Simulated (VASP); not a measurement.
Be, 2 atoms in the cell. Symmetry: P6_3/mmc, No. 194, hexagonal system. Conventional cell: a = 2.233 Å, b = 2.233 Å, c = 3.522 Å, α = 90.00°, β = 90.00°, γ = 120.00°. Be (site symmetry -6m2) has 12 Be at 2.18 to 2.23 Å within 2.9 Å. 

```yaml
Program: VASP 6.6.1
Task: single point
Functional: PBEsol
Potentials_or_basis: VASP PAW PBE potentials, release 64 (Be)
Cutoff: 520 eV
k_mesh: 24 × 24 × 14
Occupations: fermi-dirac, width 0.1 eV
Spin: no spin polarisation
Dipole_correction: no
Further_INCAR_settings: ALGO = Normal; EDIFF = 1e-06; NBANDS = 9
```

Potentials or basis: VASP PAW PBE potentials, release 64 (Be).

Run with:

```bash
$ cat potpaw_PBE.64/Be/POTCAR > POTCAR
$ mpirun -np 1 vasp_std > vasp.out
```

Hardware: 1 thread of Intel(R) Xeon(R) 6975P-C (Granite Rapids), with other jobs on the host.

**Question.** Estimate the wall time of this run.

**Answer.** It took 25 s on 1 thread of Intel(R) Xeon(R) 6975P-C (Granite Rapids), with other jobs on the host, peak memory 0.16 GiB. Counts: scf iterations 9, k points 488.
